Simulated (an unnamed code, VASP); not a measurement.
# One calculation of ZrB6, two programs

The input INCAR:

```
  PREC = Accurate
  ENCUT = 500
  EDIFF = 1E-7
  ISMEAR = 0
  SIGMA = 0.1
  LREAL = False
  LASPH = True
  NELM = 120
  ALGO = Normal
  ISIF = 3
  LWAVE = False
  LCHARG = False
  GGA = PE
  IBRION = 2
  NSW = 90
  EDIFFG = -0.04
  GGA_COMPAT = False
  NELMIN = 4
```

File KPOINTS:

```
Automatic mesh
0
Gamma
  6 6 4
```

Contents of POSCAR:

```
ZrB6
1.0
    3.4258641700      0.0000000000      0.0000000000
   -1.7129320900      2.9668854000      0.0000000000
    0.0000000000      0.0000000000      3.8840052800
Zr B
1 6
Direct
    0.0000000000      0.0000000000      0.0000000000
    0.1696972600      0.3393945200      0.0000000000
    0.6606054800      0.8303027400      0.0000000000
    0.1696972600      0.8303027400      0.0000000000
    0.8303027400      0.6606054800      0.0000000000
    0.3393945200      0.1696972600      0.0000000000
    0.8303027400      0.1696972600      0.0000000000
```

Input for the unnamed code:

```yaml
crystal:
  lattice:
    - [3.42586417, 0.0, 0.0]
    - [-1.71293209, 2.9668854, 0.0]
    - [0.0, 0.0, 3.88400528]
  atoms:
    - { symbol: Zr, position: [0.0, 0.0, 0.0] }
    - { symbol: B, position: [0.16969726, 0.33939452, 0.0] }
    - { symbol: B, position: [0.66060548, 0.83030274, 0.0] }
    - { symbol: B, position: [0.16969726, 0.83030274, 0.0] }
    - { symbol: B, position: [0.83030274, 0.66060548, 0.0] }
    - { symbol: B, position: [0.33939452, 0.16969726, 0.0] }
    - { symbol: B, position: [0.83030274, 0.16969726, 0.0] }
basis:
  ecutwfc: 420
kpoints:
  mp_grid: { grid: [6, 6, 4] }
hamiltonian:
  xc: pbe
scf:
  occupations: { method: gaussian, width: 0.1 }
  lower_state_search: "off"
output:
  forces: true
  stress: true
  eigenvalues: true
relax:
  adjacent_minimum: "off"
  f_tol: 0.04
  max_steps: 70
  cell: { stress_tol: 0.4 }
```

Alike in both runs: task relaxation of cell and atoms; functional PBE; k mesh 6 × 6 × 4; occupations gaussian, width 0.1 eV; no spin polarisation.

```csv
,VASP,unnamed code
version,VASP 6.6.1,unnamed code
potentials or method,"VASP PAW PBE potentials, release 64 (Zr_sv, B), cutoff 500 eV","scalar-relativistic, plane waves, PAW"
valence electrons in the cell,30,30
```

```tsv
	VASP	unnamed code	unnamed code less VASP
gap on the k mesh at the Fermi level, each at its own relaxed structure (eV)	none	none	-
relaxed volume (Å³/atom)	11.44	11.84	+0.400
relaxed cell length with the largest relative difference (Å)	5.437	5.519	+0.0811
```

A gap of «none» marks a metal or a gap that the smearing closes.

The k mesh is coarse, so the values compare programs but aren't converged. Noted on VASP's run: the volume moved by over 15 %.

Run times:

- unnamed code: 47 s of wall time on 1 thread of an Intel Xeon Platinum 8375C (Ice Lake), started by `dft run input.yaml --threads 1 --pin off --max-ram 2048MiB --backend cpu --events-out ev --progress --plain --runs-dir out`.

Each run was timed once on a shared host, so it is rough. The unnamed code's time covers its whole relaxation, of 27 steps. The unnamed code was a development build.
